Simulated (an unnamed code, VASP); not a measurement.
**Hg: VASP beside the unnamed code**

Contents of INCAR:

```
SYSTEM = Hg
ALGO     = Normal         ! electronic algorithm
EDIFF    = 1E-6           ! SCF threshold, eV
ENCUT    = 520            ! plane-wave cutoff, eV
GGA      = CA             ! functional
ISIF     = 2              ! what is computed and relaxed
ISMEAR   = -1             ! smearing method
LASPH    = .True.         ! aspherical terms in the spheres
LCHARG   = .False.        ! write CHGCAR
LREAL    = .False.        ! projectors in reciprocal space
LWAVE    = .False.        ! write WAVECAR
NBANDS   = 19             ! bands
NELM     = 100            ! most SCF steps
PREC     = Accurate       ! precision mode
SIGMA    = 0.1            ! smearing width, eV
```

The input KPOINTS:

```
k-points
0
Gamma
  12 12 12
  0 0 0
```

Contents of POSCAR:

```
Hg
1.0
    0.0000000000      2.4307906603      2.4307906603
    2.4307906603      0.0000000000      2.4307906603
    2.4307906603      2.4307906603      0.0000000000
Hg
2
Direct
   -0.1250000000     -0.1250000000     -0.1250000000
    0.1250000000      0.1250000000      0.1250000000
```

Input for the unnamed code:

```yaml
crystal:
  lattice:
    - [0.0, 2.4307906603, 2.4307906603]
    - [2.4307906603, 0.0, 2.4307906603]
    - [2.4307906603, 2.4307906603, 0.0]
  atoms:
    - { symbol: Hg, position: [-0.125, -0.125, -0.125] }
    - { symbol: Hg, position: [0.125, 0.125, 0.125] }
kpoints:
  mp_grid: { grid: [12, 12, 12] }
  band_path:
    path:
      - [0.0, 0.0, 0.0]
      - [0.5, 0.0, 0.5]
      - [0.625, 0.25, 0.625]
      - [0.375, 0.375, 0.75]
      - [0.0, 0.0, 0.0]
      - [0.5, 0.5, 0.5]
      - [0.5, 0.25, 0.75]
      - [0.5, 0.0, 0.5]
    npoints: 8
scf:
  occupations: { method: fermi_dirac, width: 0.1 }
hamiltonian:
  xc: lda
  pseudopotentials: { kind: paw }
output:
  forces: true
  stress: true
  eigenvalues: true
  populations: true
  dos: { projected: true, de: 0.2, e_range: [-14, 8] }
```

Change from the starting cell: volume scaled by 0.43, PAW files.

Alike in both runs: task single point; functional LDA; k mesh 12 × 12 × 12; occupations fermi-dirac, width 0.1 eV; no spin polarisation.

```csv
,VASP,unnamed code
version,VASP 6.6.1,unnamed code
potentials or method,"VASP PAW LDA potentials, release 64 (Hg)","PAW with the unnamed code's default frozen-core files, scalar-relativistic"
plane-wave cutoff (eV),520,420
valence electrons in the cell,24,40
```

VASP gave:

| Property | Result |
| --- | --- |
| pressure (GPa) | 311.1 |

Q: Estimate the unnamed code's values.

A: Pressure (GPa): 290.9.

LDA's correlation is that of Perdew and Zunger in VASP and of Perdew and Wang (1992) in the unnamed code. Both programs put the cell under a high pressure, so it lies far from rest at this level. VASP's potentials hold 24 valence electrons a cell and the unnamed code's 40, so a difference there can come from the potentials and not from the codes.

Spin-orbit coupling is off throughout. Noted on VASP's run: the cell as given lies far from equilibrium.

Run times:

|  | VASP | unnamed code |
| --- | --- | --- |
| wall time | not given | 4 s |
| run on | 1 core | 1 thread |
| processor | Intel Xeon 6975P-C (Granite Rapids) | Arm Neoverse V1 |
| launch command | `mpirun -np 1 vasp_std > vasp.out` | `dft run input.yaml --threads 1 --pin off --max-ram 2048MiB --backend cpu --events-out ev --progress --plain --runs-dir out` |

Each run was timed once on a host shared with other jobs, which can slow it. A run may also have computed things that aren't shown. The unnamed code was a development build. These times show the scale of the cost.
